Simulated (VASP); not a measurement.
# Eu3Te (Pm-3m) in VASP: a series of runs

Runs on Eu3Te. Level: PBE. Tasks: single point.

Program: VASP 6.6.1. These are calculated values, not measurements. Logs are shortened: lines on timing, memory, paths and dates and some standing lists are left out, and cuts for length are marked.

### Step 1. The cell of the first run

The structure is cubic, space group Pm-3m (No. 221). The conventional cell has a = 5.086 Å, b = 5.086 Å, c = 5.086 Å, α = 90.00°, β = 90.00°, γ = 90.00°. Eu (site symmetry 4/mmm) has 8 Eu at 3.60 Å and 4 Te at 3.60 Å within 4.7 Å. Within 4.7 Å of Te (site symmetry m-3m) lie 12 Eu at 3.60 Å.

### Step 2. Single point, PBE, collinear spin, ferromagnetic start

INCAR

```
SYSTEM = Eu3Te
PREC = Accurate
ENCUT = 690
EDIFF = 1E-6
ISMEAR = -1
SIGMA = 0.05
LREAL = .FALSE.
LASPH = .TRUE.
NELM = 300
ALGO = All
ISIF = 2
LWAVE = .FALSE.
LCHARG = .FALSE.
ISPIN = 2
MAGMOM = 7 7 7 0
LORBIT = 11
LMAXMIX = 6
GGA = PE
NBANDS = 40
GGA_COMPAT = .FALSE.
ISEARCH = 1
KPAR = 4
```

KPOINTS

```
Automatic mesh
0
G
  5 5 5
  0 0 0
```

POSCAR

```
Eu3Te
1.0
    5.0861766877      0.0000000000      0.0000000000
    0.0000000000      5.0861766877      0.0000000000
    0.0000000000      0.0000000000      5.0861766877
Eu Te
3 1
Direct
    0.5000000000      0.5000000000      0.0000000000
    0.5000000000      0.0000000000      0.5000000000
    0.0000000000      0.5000000000      0.5000000000
    0.0000000000      0.0000000000      0.0000000000
```

Potentials or basis: VASP PAW PBE potentials, release 64 (Eu, Te).

Run with:

```console
cat potpaw_PBE.64/Eu/POTCAR potpaw_PBE.64/Te/POTCAR > POTCAR
mpirun -np 4 vasp_std > vasp.out
```

OUTCAR:

```text
SYSTEM = Eu3Te
   PREC = Accurate
   ENCUT = 690
   EDIFF = 1E-6
   ISMEAR = -1
   LREAL = .FALSE.
   LASPH = .TRUE.
   NELM = 300
   ISIF = 2
   ISPIN = 2
   LORBIT = 11
   GGA = PE

 ion  position               nearest neighbor table
   1  0.500  0.500  0.000-   4 3.60   4 3.60   4 3.60   4 3.60
   2  0.500  0.000  0.500-   4 3.60   4 3.60   4 3.60   4 3.60
   3  0.000  0.500  0.500-   4 3.60   4 3.60   4 3.60   4 3.60
   4  0.000  0.000  0.000-   1 3.60   2 3.60   3 3.60   2 3.60   3 3.60   1 3.60   3 3.60   3 3.60
                             1 3.60   2 3.60   2 3.60   1 3.60

  LATTYP: Found a simple cubic cell.
 ALAT       =     5.0861766877

  Lattice vectors:

 A1 = (   5.0861766877,   0.0000000000,   0.0000000000)
 A2 = (   0.0000000000,   5.0861766877,   0.0000000000)
 A3 = (   0.0000000000,   0.0000000000,   5.0861766877)

Analysis of symmetry for initial positions (statically):
=====================================================================
 Subroutine PRICEL returns:
 Original cell was already a primitive cell.

 Routine SETGRP: Setting up the symmetry group for a
 simple cubic supercell.

 Subroutine GETGRP returns: Found 48 space group operations
 (whereof 48 operations were pure point group operations)
 out of a pool of 48 trial point group operations.

The static configuration has the point symmetry O_h .

Analysis of symmetry for dynamics (positions and initial velocities):
=====================================================================
 Subroutine PRICEL returns:
 Original cell was already a primitive cell.

 Routine SETGRP: Setting up the symmetry group for a
 simple cubic supercell.

 Subroutine GETGRP returns: Found 48 space group operations
 (whereof 48 operations were pure point group operations)
 out of a pool of 48 trial point group operations.

The dynamic configuration has the point symmetry O_h .

Analysis of structural, dynamic, and magnetic symmetry:
=====================================================================
 Subroutine PRICEL returns:
 Original cell was already a primitive cell.

 Routine SETGRP: Setting up the symmetry group for a
 simple cubic supercell.

 Subroutine GETGRP returns: Found 48 space group operations
 (whereof 48 operations were pure point group operations)
 out of a pool of 48 trial point group operations.

The overall configuration has the point symmetry O_h .

 Subroutine INISYM returns: Found 48 space group operations
 (whereof 48 operations are pure point group operations),
 and found     1 'primitive' translations

----------------------------------------------------------------------------------------

                                     Primitive cell

  volume of cell :     131.5753

  direct lattice vectors                    reciprocal lattice vectors
     5.086176688  0.000000000  0.000000000     0.196611337  0.000000000  0.000000000
     0.000000000  5.086176688  0.000000000     0.000000000  0.196611337  0.000000000
     0.000000000  0.000000000  5.086176688     0.000000000  0.000000000  0.196611337

  length of vectors
     5.086176688  5.086176688  5.086176688     0.196611337  0.196611337  0.196611337

  position of ions in fractional coordinates (direct lattice)
     0.500000000  0.500000000  0.000000000
     0.500000000  0.000000000  0.500000000
     0.000000000  0.500000000  0.500000000
     0.000000000  0.000000000  0.000000000

  ion indices of the primitive-cell ions
   primitive index   ion index
                 1           1
                 2           2
                 3           3
                 4           4

----------------------------------------------------------------------------------------

 KPOINTS: Automatic mesh

Automatic generation of k-mesh.
 Grid dimensions read from file:
 generate k-points for:    5    5    5

 Generating k-lattice:

  Cartesian coordinates                     Fractional coordinates (reciprocal lattice)
     0.039322267  0.000000000  0.000000000     0.200000000  0.000000000  0.000000000
     0.000000000  0.039322267  0.000000000     0.000000000  0.200000000  0.000000000
     0.000000000  0.000000000  0.039322267     0.000000000  0.000000000  0.200000000

  Length of vectors
     0.039322267  0.039322267  0.039322267

  Shift w.r.t. Gamma in fractional coordinates (k-lattice)
     0.000000000  0.000000000  0.000000000

 Subroutine IBZKPT returns following result:
 ===========================================

 Found     10 irreducible k-points:

 Following reciprocal coordinates:
            Coordinates               Weight
  0.000000  0.000000  0.000000      1.000000
  0.200000  0.000000  0.000000      6.000000
  0.400000  0.000000  0.000000      6.000000
  0.200000  0.200000  0.000000     12.000000
  0.400000  0.200000  0.000000     24.000000
  0.400000  0.400000  0.000000     12.000000
  0.200000  0.200000  0.200000      8.000000
  0.400000  0.200000  0.200000     24.000000
  0.400000  0.400000  0.200000     24.000000
  0.400000  0.400000  0.400000      8.000000
   k-points           NKPTS =     10   k-points in BZ     NKDIM =     10   number of bands    NBANDS=     40
   number of dos      NEDOS =    301   number of ions     NIONS =      4
   total plane-waves  NPLWV = 110592
   dimension x,y,z NGX =    48 NGY =   48 NGZ =   48
   dimension x,y,z NGXF=    96 NGYF=   96 NGZF=   96
   ions per type =               3   1
   NGX,Y,Z   is equivalent  to a cutoff of  15.69, 15.69, 15.69 a.u.
   NGXF,Y,Z  is equivalent  to a cutoff of  31.38, 31.38, 31.38 a.u.
 SYSTEM =  Eu3Te
   PREC   = accura    normal or accurate (medium, high low for compatibility)
   ISTART =      0    job   : 0-new  1-cont  2-samecut
   ICHARG =      2    charge: 1-file 2-atom 10-const
   ISPIN  =      2    spin polarized calculation?
   LNONCOLLINEAR =      F non collinear calculations
   LSORBIT =      F    spin-orbit coupling
   LASPH  =      T    aspherical Exc in radial PAW
   ENCUT  =  690.0 eV  50.71 Ry    7.12 a.u.  10.89 10.89 10.89*2*pi/ulx,y,z
   NELM   =    300;   NELMIN=  2; NELMDL= -5     # of ELM steps
   EDIFF  = 0.1E-05   stopping-criterion for ELM
   LREAL  =      F    real-space projection
   EDIFFG = 0.1E-04   stopping-criterion for IOM
   NSW    =      0    number of steps for IOM
   IBRION =     -1    ionic relax: 0-MD 1-quasi-New 2-CG
   NFREE  =      0    steps in history (QN), initial steepest desc. (CG)
   ISIF   =      2    stress and relaxation
   ISYM   =      2    0-nonsym 1-usesym 2-fastsym
   POTIM  = 0.5000    time-step for ionic-motion
   TEBEG  =    0.0;   TEEND  =   0.0 temperature during run
   PSTRESS=    0.0 pullay stress
   NELECT =      57.0000    total number of electrons
   NUPDOWN=      -1.0000    fix difference up-down
   EMIN   =  10.00;   EMAX   =-10.00  energy-range for DOS
   EFERMI =   0.00;   METHOD = LEGACY
   ISMEAR =    -1;   SIGMA  =   0.05  broadening in eV -4-tet -1-fermi 0-gaus
   EFERMI_NEDOS =   21; number of points for ismear=-14 and -15
   IALGO  =     58    algorithm
   IMIX   =      4    mixing-type and parameters
     AMIX     =   0.40;   BMIX     =  1.00
     AMIX_MAG =   1.60;   BMIX_MAG =  1.00
  volume/ion in A,a.u.               =      32.89       221.98
  Fermi-wavevector in a.u.,A,eV,Ry     =   1.238725  2.340851 20.877329  1.534440
  Thomas-Fermi vector in A             =   2.373239
   LORBIT       =     11    0 simple, 1 ext, 2 COOP (PROOUT), +10 PAW based schemes
   GGA     = PE    functional components
   LHFCALC =     F    Hartree Fock is set to
   AEXX    =    0.0000 exact exchange contribution
   IVDW    =     0    specifies the selected vdW correction
   LEPSILON=     F    determine dielectric tensor
   LRPA    =     F    only Hartree local field effects (RPA)
 spin polarized calculation
  energy-cutoff  :      690.00
  volume of cell :      131.58
 maximum number of plane-waves:      5449
 NGX is ok and might be reduce to    48

 number of electron      56.9999991 magnetization      22.4487039

 Free energy of the ion-electron system (eV)
  ---------------------------------------------------
  ext. energy  EPLUGINS =         0.00000000
  ---------------------------------------------------
  free energy    TOTEN  =       -39.94464168 eV

  energy without entropy =      -39.91716001  energy(sigma->0) =      -39.93090085

 E-fermi :   4.4631     XC(G=0):  -9.6819

 val. band max:        4.4548770298   @ k =   0.4000   0.2000   0.0000
 cond. band min:       4.6129041411   @ k =   0.4000   0.4000   0.0000
 fundamental gap:      0.1580271113
 Fermi energy:         4.4630752906

 spin component 1

 k-point     1 :       0.0000    0.0000    0.0000
  band No.  band energies     occupation
      1     -37.3036      1.00000
      2     -37.2094      1.00000
      3     -37.2094      1.00000
      4     -16.3992      1.00000
      5     -16.3992      1.00000
      6     -16.3992      1.00000
[... 32 lines left out ...]
     39       3.9458      0.99997
[... 386 lines left out ...]
     39       3.9944      0.99992
     40       3.9944      0.99992
 Fermi energy:         4.4630752906

 spin component 2

 k-point     1 :       0.0000    0.0000    0.0000
  band No.  band energies     occupation
      1     -34.1428      1.00000
      2     -34.0280      1.00000
      3     -34.0280      1.00000
      4     -14.0940      1.00000
      5     -14.0940      1.00000
      6     -14.0940      1.00000
[... 32 lines left out ...]
     39       8.7716      0.00000
[... 386 lines left out ...]
     39       8.7081      0.00000
     40       8.7522      0.00000

------------------------ aborting loop because EDIFF is reached ----------------------------------------

  FORCE on cell =-STRESS in cart. coord.  units (eV):
  Direction    XX          YY          ZZ          XY          YZ          ZX
  --------------------------------------------------------------------------------------
  -------------------------------------------------------------------------------------
  Total       -0.2761500     -0.2761500     -0.2761500     -0.0000000     -0.0000000      0.0000000
  in kB       -3.3626472     -3.3626472     -3.3626472     -0.0000000     -0.0000000      0.0000000
  external PRESSURE =      -3.3626472 kB  Pullay stress =       0.0000000 kB

 VOLUME and BASIS-vectors are now :
 -----------------------------------------------------------------------------
  energy-cutoff  :      690.00
  volume of cell :      131.58
      direct lattice vectors                 reciprocal lattice vectors
     5.086176688  0.000000000  0.000000000     0.196611337  0.000000000  0.000000000
     0.000000000  5.086176688  0.000000000     0.000000000  0.196611337  0.000000000
     0.000000000  0.000000000  5.086176688     0.000000000  0.000000000  0.196611337

 POSITION                                       TOTAL-FORCE (eV/Angst)
 -----------------------------------------------------------------------------------
      2.54309      2.54309      0.00000         0.000000      0.000000      0.000000
      2.54309      0.00000      2.54309         0.000000      0.000000      0.000000
      0.00000      2.54309      2.54309         0.000000      0.000000      0.000000
      0.00000      0.00000      0.00000         0.000000      0.000000      0.000000
 -----------------------------------------------------------------------------------
    total drift:                                0.000000     -0.000000     -0.000000

  FREE ENERGIE OF THE ION-ELECTRON SYSTEM (eV)
  ---------------------------------------------------
  free  energy   TOTEN  =       -39.9446416832 eV

  energy  without entropy=      -39.9171635772  energy(sigma->0) =      -39.93090263

 total charge

# of ion       s       p       d       f       tot
--------------------------------------------------
    1        2.074   5.701   0.415   6.619  14.810
    2        2.074   5.701   0.415   6.619  14.810
    3        2.074   5.701   0.415   6.619  14.810
    4        1.339   1.980   0.036   0.000   3.355
--------------------------------------------------
tot          7.562  19.084   1.281  19.858  47.785

 magnetization (x)

# of ion       s       p       d       f       tot
--------------------------------------------------
    1        0.011  -0.097   0.238   6.610   6.763
    2        0.011  -0.097   0.238   6.610   6.763
    3        0.011  -0.097   0.238   6.610   6.763
    4       -0.004  -0.097   0.020   0.000  -0.081
--------------------------------------------------
tot          0.030  -0.387   0.735  19.829  20.207
```

It took 18 min on 4 MPI ranks of Intel Xeon Platinum 8375C at 2.90GHz (Ice Lake), shared host; peak memory 0.6 GiB.

Results:

```
Free energy                                           : -39.9446 eV
Pressure                                              : -0.3 GPa
Net moment                                            : 22.45 μB per cell
Site moments                                          : Eu +6.76; Te -0.08 μB
Valence electrons inside the program's atomic spheres : Eu 14.81; Te 3.35
```

Caveat: the bands computed are all filled at some k points, so no gap is given; spin-orbit coupling is left out, which moves the levels of the heavy elements; semilocal functionals describe open f shells poorly, which spoils levels, moments and volumes. The state reached can hang on the start; a lower one may exist.

### Step 3. Single point, PBE, collinear spin, ferromagnetic start

This run uses another cell than the first one, of 33.58 Å³/atom.

INCAR

```
SYSTEM = Eu3Te
  ALGO = All
  EDIFF = 1E-6
  ENCUT = 690
  GGA = PE
  GGA_COMPAT = .False.
  ISEARCH = 1
  ISIF = 2
  ISMEAR = -1
  ISPIN = 2
  KPAR = 4
  LASPH = .True.
  LCHARG = .False.
  LMAXMIX = 6
  LORBIT = 11
  LREAL = .False.
  LWAVE = .False.
  MAGMOM = 7 7 7 0
  NBANDS = 40
  NELM = 300
  PREC = Accurate
  SIGMA = 0.05
```

KPOINTS

```
k-points
0
Gamma
  5 5 5
  0 0 0
```

POSCAR

```
Eu3Te
1.0
    5.1212548768      0.0000000000      0.0000000000
    0.0000000000      5.1212548768      0.0000000000
    0.0000000000      0.0000000000      5.1212548768
Eu Te
3 1
Direct
    0.5000000000      0.5000000000      0.0000000000
    0.5000000000      0.0000000000      0.5000000000
    0.0000000000      0.5000000000      0.5000000000
    0.0000000000      0.0000000000      0.0000000000
```

Potentials or basis: VASP PAW PBE potentials, release 64 (Eu, Te).

Run with:

```console
cat potpaw_PBE.64/Eu/POTCAR potpaw_PBE.64/Te/POTCAR > POTCAR
mpirun -np 4 vasp_std > vasp.out
```

Run time: 25 min. Hardware: 4 MPI ranks of Intel Xeon Platinum 8259CL at 2.50GHz (Skylake/Cascade Lake), shared host; peak memory 0.6 GiB.

Results (log left out):

- Free energy: -39.9355 eV
- Pressure: -0.7 GPa
- Net moment: 22.49 μB per cell
- Site moments: Eu +6.76; Te -0.08 μB
- Valence electrons inside the program's atomic spheres: Eu 14.80; Te 3.35

Levels at points of the mesh, in eV from the Fermi level:
Spin up:
```csv
k point,band 37,band 38,band 39,band 40
"(0.00, 0.00, 0.00)",-0.53,-0.52,-0.52,-0.52
```
Spin down:
| k point | band 15 | band 16 | band 17 | band 18 | band 19 | band 20 |
| --- | --- | --- | --- | --- | --- | --- |
| (0.00, 0.00, 0.00) | -2.94 | -2.94 | -2.41 | -0.59 | -0.59 | 0.39 |

Caveat: the bands computed are all filled at some k points, so no gap is given; spin-orbit coupling is left out, which moves the levels of the heavy elements; semilocal functionals describe open f shells poorly, which spoils levels, moments and volumes. The state reached can hang on the start; a lower one may exist.

### Step 4. Single point, PBE, collinear spin, ferromagnetic start

This run uses another cell than the first one, of 34.26 Å³/atom.

INCAR

```
SYSTEM = Eu3Te
PREC = Accurate
ENCUT = 690
EDIFF = 1E-6
ISMEAR = -1
SIGMA = 0.05
LREAL = .FALSE.
LASPH = .TRUE.
NELM = 300
ALGO = All
ISIF = 2
LWAVE = .FALSE.
LCHARG = .FALSE.
ISPIN = 2
MAGMOM = 8.5 8.5 8.5 0
LORBIT = 11
LMAXMIX = 6
GGA = PE
NBANDS = 40
GGA_COMPAT = .FALSE.
ISEARCH = 1
KPAR = 4
```

KPOINTS

```
regular mesh
0
G
  5 5 5
  0 0 0
```

POSCAR

```
Eu3Te
1.0
    5.1558590000      0.0000000000      0.0000000000
    0.0000000000      5.1558590000      0.0000000000
    0.0000000000      0.0000000000      5.1558590000
Eu Te
3 1
Direct
    0.5000000000      0.5000000000      0.0000000000
    0.5000000000      0.0000000000      0.5000000000
    0.0000000000      0.5000000000      0.5000000000
    0.0000000000      0.0000000000      0.0000000000
```

Run with:

```console
cat potpaw_PBE.64/Eu/POTCAR potpaw_PBE.64/Te/POTCAR > POTCAR
mpirun -np 4 vasp_std > vasp.out
```

Run time: 26 min. Hardware: 4 MPI ranks of Intel Xeon Platinum 8375C at 2.90GHz (Ice Lake), shared host; peak memory 0.6 GiB.

The run converged. Its results:

- Free energy: -39.9213 eV
- Pressure: -1.0 GPa
- Net moment: 22.53 μB per cell
- Site moments: Eu +6.77; Te -0.08 μB
- Valence electrons inside the program's atomic spheres: Eu 14.80; Te 3.35

Levels at points of the mesh, in eV from the Fermi level:
Spin up:
```
           k point  band 38  band 39  band 40
(0.00, 0.00, 0.00)    -0.53    -0.53    -0.53
```
Spin down:
```csv
k point,band 14,band 15,band 16,band 17,band 18,band 19,band 20,band 21
"(0.00, 0.00, 0.00)",-2.92,-2.92,-2.92,-2.43,-0.54,-0.54,0.41,0.41
```

Caveat: the bands computed are all filled at some k points, so no gap is given; spin-orbit coupling is left out, which moves the levels of the heavy elements; semilocal functionals describe open f shells poorly, which spoils levels, moments and volumes. The state reached can hang on the start; a lower one may exist.

### Step 5. Overview

| cell | pressure (GPa) | moment (μB) |
| --- | --- | --- |
| a = 5.086 Å, 4 atoms | -0.3 | 22.45 |
| a = 5.121 Å, 4 atoms | -0.7 | 22.49 |
| a = 5.156 Å, 4 atoms | -1.0 | 22.53 |

Alike in all rows: task single point; level PBE; potentials or basis VASP PAW PBE potentials, release 64 (Eu, Te); spin collinear, ferromagnetic start; k mesh 5 × 5 × 5; cutoff (eV) 690; smearing fermi-dirac 0.05 eV.

Caveats: the bands computed are all filled at some k points, so no gap is given; spin-orbit coupling is left out, which moves the levels of the heavy elements; semilocal functionals describe open f shells poorly, which spoils levels, moments and volumes.

Total energies depend on the potentials used, so only differences within one code and one set of settings carry meaning.
